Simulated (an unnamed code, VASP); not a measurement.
**One calculation of Pt, two programs**

The input POSCAR:

```
Pt
1.0
   -1.6165709830      1.6165709830      1.5224017996
    1.6165709830     -1.6165709830      1.5224017996
    1.6165709830      1.6165709830     -1.5224017996
Pt
1
Direct
    0.0000000000      0.0000000000      0.0000000000
```

File INCAR.step1:

```
SYSTEM = Pt
ALGO = Normal ; EDIFF = 1E-4
ENCUT = 520 ; GGA = PE
ISMEAR = 0 ; LASPH = .TRUE.
LCHARG = .FALSE. ; LREAL = .FALSE.
LWAVE = .TRUE. ; NBANDS = 11
NELM = 80 ; PREC = Accurate
SIGMA = 0.15
```

File INCAR.step2:

```
SYSTEM = Pt
ALGO = Normal ; EDIFF = 1E-7
ENCUT = 520 ; ISIF = 2
ISMEAR = 0 ; ISTART = 1
LASPH = .TRUE. ; LCHARG = .FALSE.
LMIXTAU = .TRUE. ; LREAL = .FALSE.
LWAVE = .FALSE. ; METAGGA = R2SCAN
NBANDS = 11 ; NELM = 80
PREC = Accurate ; SIGMA = 0.15
```

Contents of KPOINTS:

```
k-points
0
G
  26 26 26
  0 0 0
```

Input for the unnamed code:

```yaml
crystal:
  lattice:
    - [-1.616570983, 1.616570983, 1.5224017996]
    - [1.616570983, -1.616570983, 1.5224017996]
    - [1.616570983, 1.616570983, -1.5224017996]
  atoms:
    - { symbol: Pt, position: [0.0, 0.0, 0.0] }
basis:
  ecutwfc: 500
kpoints:
  mp_grid: { grid: [26, 26, 26] }
hamiltonian:
  xc: r2scan
scf:
  occupations: { method: gaussian, width: 0.15 }
output:
  forces: true
  stress: true
  eigenvalues: true
```

Change from the starting cell: strain +0.030 along x and y, -0.030 along z, atoms carried along.

Alike in both runs: task single point; functional r2SCAN; k mesh 26 × 26 × 26; occupations gaussian, width 0.15 eV; no spin polarisation.

```csv
,VASP,unnamed code
version,VASP 6.6.1,unnamed code
potentials or method,"VASP PAW PBE potentials, release 64 (Pt)","scalar-relativistic, plane waves, PAW"
plane-wave cutoff (eV),520,500
valence electrons in the cell,10,18
```

VASP gave:

| Property | Result |
| --- | --- |
| gap on the k mesh at the Fermi level (eV) | none |
| pressure (GPa) | -6.4 |
| traceless stress, the component that is largest in VASP (GPa) | -3.50 |

Which values does the unnamed code return?

gap on the k mesh at the Fermi level (eV): none; pressure (GPa): -6.9; traceless stress, the component that is largest in VASP (GPa): -3.48.

VASP's potentials were made for PBE, not for r2SCAN. A gap of «none» marks a metal or a gap that the smearing closes. VASP's potentials hold 10 valence electrons a cell and the unnamed code's 18, so a difference there can come from the potentials and not from the codes.

Neither program's run includes spin-orbit coupling.

Time and hardware:

- unnamed code: 18 s of wall time on 2 threads of an Arm Neoverse V1, started by `dft run input.yaml --threads 2 --pin off --max-ram 5120MiB --backend cpu --events-out ev --progress --plain --runs-dir out`.

Each run was timed once on a shared host, so it is rough. A time includes anything else that the run computed. The unnamed code was a development build. These times show the scale of the cost.
